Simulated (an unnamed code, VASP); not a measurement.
## One calculation of Ti3Al2, two programs

INCAR

```
SYSTEM = Ti3Al2
PREC = Accurate
ENCUT = 550
EDIFF = 1E-6
ISMEAR = 0
SIGMA = 0.1
LREAL = .False.
LASPH = .True.
NELM = 300
ALGO = All
ISIF = 2
LWAVE = .False.
LCHARG = .False.
ISPIN = 2
MAGMOM = 1 1 1 0 0
LORBIT = 11
LMAXMIX = 4
GGA = PE
NBANDS = 33
GGA_COMPAT = .False.
ISEARCH = 1
KPAR = 4
```

KPOINTS

```
Automatic mesh
0
Gamma
  4 4 4
  0 0 0
```

Contents of POSCAR:

```
Ti3Al2
1.0
    4.6778207443      0.0000000000      0.0000000000
    0.0000000000      4.6778207443      0.0000000000
    0.0000000000      0.0000000000      4.6778207443
Ti Al
3 2
Direct
    0.5000000000      0.0000000000      0.0000000000
    0.0000000000      0.5000000000      0.0000000000
    0.0000000000      0.0000000000      0.5000000000
    0.5000000000      0.5000000000      0.5000000000
    0.0000000000      0.0000000000      0.0000000000
```

Input for the unnamed code:

```yaml
crystal:
  lattice:
    - [4.6778207443, 0.0, 0.0]
    - [0.0, 4.6778207443, 0.0]
    - [0.0, 0.0, 4.6778207443]
  atoms:
    - { symbol: Ti, position: [0.5, 0.0, 0.0], spin: 1.0 }
    - { symbol: Ti, position: [0.0, 0.5, 0.0], spin: 1.0 }
    - { symbol: Ti, position: [0.0, 0.0, 0.5], spin: 1.0 }
    - { symbol: Al, position: [0.5, 0.5, 0.5] }
    - { symbol: Al, position: [0.0, 0.0, 0.0] }
basis:
  ecutwfc: 420
kpoints:
  mp_grid: { grid: [4, 4, 4] }
hamiltonian:
  xc: pbe
scf:
  occupations: { method: gaussian, width: 0.1 }
  lower_state_search: "off"
output:
  forces: true
  stress: true
  eigenvalues: true
  populations: true
magnetization:
  spin_polarized: true
```

Alike in both runs: task single point; functional PBE; k mesh 4 × 4 × 4; occupations gaussian, width 0.1 eV; collinear spin.

```csv
,VASP,unnamed code
version,VASP 6.6.1,unnamed code
potentials or method,"VASP PAW PBE potentials, release 64 (Ti_sv, Al)","scalar-relativistic, plane waves, PAW"
plane-wave cutoff (eV),550,420
valence electrons in the cell,42,42
```

|  | VASP | unnamed code | unnamed code less VASP |
| --- | --- | --- | --- |
| gap on the k mesh at the Fermi level (eV) | none | none | - |
| pressure (GPa) | 0.1 | 0.1 | -0.02 |
| net moment per atom (μB) | 0.01 | 0.00 | -0.011 |

A gap of «none» marks a metal or a gap that the smearing closes. The unnamed code's warnings: seeded moment not kept.

Time and hardware:

|  | unnamed code | VASP |
| --- | --- | --- |
| wall time | 6.5 s | not given |
| run on | 1 thread | 4 cores (one MPI rank each) |
| processor | Intel Xeon at 2.6 GHz (Ice Lake) | Intel Xeon 6975P-C (Granite Rapids) |
| launch command | `dft run input.yaml --threads 1 --pin off --max-ram 2560MiB --backend cpu --events-out ev --progress --plain --runs-dir out` | `mpirun -np 4 vasp_std > vasp.out` |

Each time is that of a single run on a host shared with other jobs, which can slow it. A run may also have computed things that aren't shown. The unnamed code was a development build. These times show the scale of the cost.
